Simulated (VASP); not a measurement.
**ScSi2: single point with BLYP**

The system is ScSi2.

```xyz
3
Lattice="1.7891 3.1410 -0.0209 -1.7512 3.1190 -0.0760 0.0583 -0.0592 3.8821" Properties=species:S:1:pos:R:3 pbc="T T T"
Sc    0.0311    0.1100    3.8123
Si    0.1161    1.9537    2.0450
Si    0.2404    4.1905    1.9257
```

```json
{
 "Program": "VASP 6.6.1",
 "Task": "single point",
 "Functional": "BLYP",
 "Potentials or basis": "VASP PAW PBE potentials, release 64 (Sc_sv, Si)",
 "Cutoff": "500 eV",
 "k mesh": "6 × 6 × 5, shifted",
 "Occupations": "fermi-dirac, width 0.1 eV",
 "Spin": "no spin polarisation"
}
```

```
Pressure               : 49.1 GPa
Largest force          : 6.639 eV/Å
Band gap on the k mesh : zero (an odd number of electrons rules out a gap without spin polarisation)
```

Forces in eV/Å, atoms in the order of the input:
```
Sc   0.789 -1.183  1.539
Si   4.078  5.218 -0.467
Si  -4.867 -4.035 -1.072
```

Stress tensor (GPa, compression positive):
```
84.46 11.59  1.85
11.59 47.43 -0.65
 1.85 -0.65 15.39
```

Levels at points of the mesh, in eV from the Fermi level:
```
           k point  band 7  band 8  band 9  band 10  band 11  band 12  band 13  band 14
(0.00, 0.08, 0.00)   -3.91   -3.12   -1.98     0.25     1.20     1.58     1.82     2.36
```

Wall time 82 s on 1 thread of Intel Xeon 8481C (shared host), peak memory 0.2 GiB.

Caveat: the stress differs along the axes, from 15 to 84 GPa; the PAW data sets were made with another functional, which shifts forces and pressure a little; an odd number of electrons without spin polarisation forces a metal; a magnetic or distorted state may lie lower.
